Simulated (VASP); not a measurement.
Input of a VASP 6.6.1 run:

File INCAR:

```
ALGO = Normal ; DIPOL = 0.5 0.5 0.504
EDIFF = 1E-6 ; ENCUT = 520
GGA = PE ; GGA_COMPAT = F
IDIPOL = 3 ; ISIF = 2
ISMEAR = 0 ; IVDW = 12
LASPH = T ; LCHARG = T
LDIPOL = T ; LELF = T
LREAL = F ; LVACPOTAV = T
LVHAR = T ; LWAVE = F
NBANDS = 13 ; NELM = 120
NELMDL = -8 ; PREC = Accurate
SIGMA = 0.05
```

The input KPOINTS:

```
k-points
0
Gamma
  12 12 1
```

File POSCAR:

```
SiH2C
1.0
    3.0537100000      0.0000000000      0.0000000000
   -1.5268550000      2.6445904400      0.0000000000
    0.0000000000      0.0000000000     20.1133332843
C Si H
1 1 2
Direct
    0.3333333300      0.6666666700      0.5241962265
    0.6666666700      0.3333333300      0.4932051737
    0.3333333300      0.6666666700      0.5773947620
    0.6666666700      0.3333333300      0.4226052380
```

Potentials or basis: VASP PAW PBE potentials, release 64 (C, Si, H).

The run is started by

```bash
$ cat potpaw_PBE.64/C/POTCAR potpaw_PBE.64/Si/POTCAR potpaw_PBE.64/H/POTCAR > POTCAR
$ mpirun -np 1 vasp_std > vasp.out
```

What does it give for the band gap on the k mesh?

3.52 eV.

Predict the largest force.

1.952 eV/Å.

Forces in eV/Å, atoms in the order of the input:
```
C    0.000  0.000 -1.568
Si   0.000  0.000  1.952
H    0.000  0.000  1.103
H    0.000  0.000 -1.487
```

The PBE+D3(BJ) single point behind this (4 atoms in its input) took 2.2 min of wall time on one MPI rank of Intel Xeon 8481C. The host was shared with other jobs.
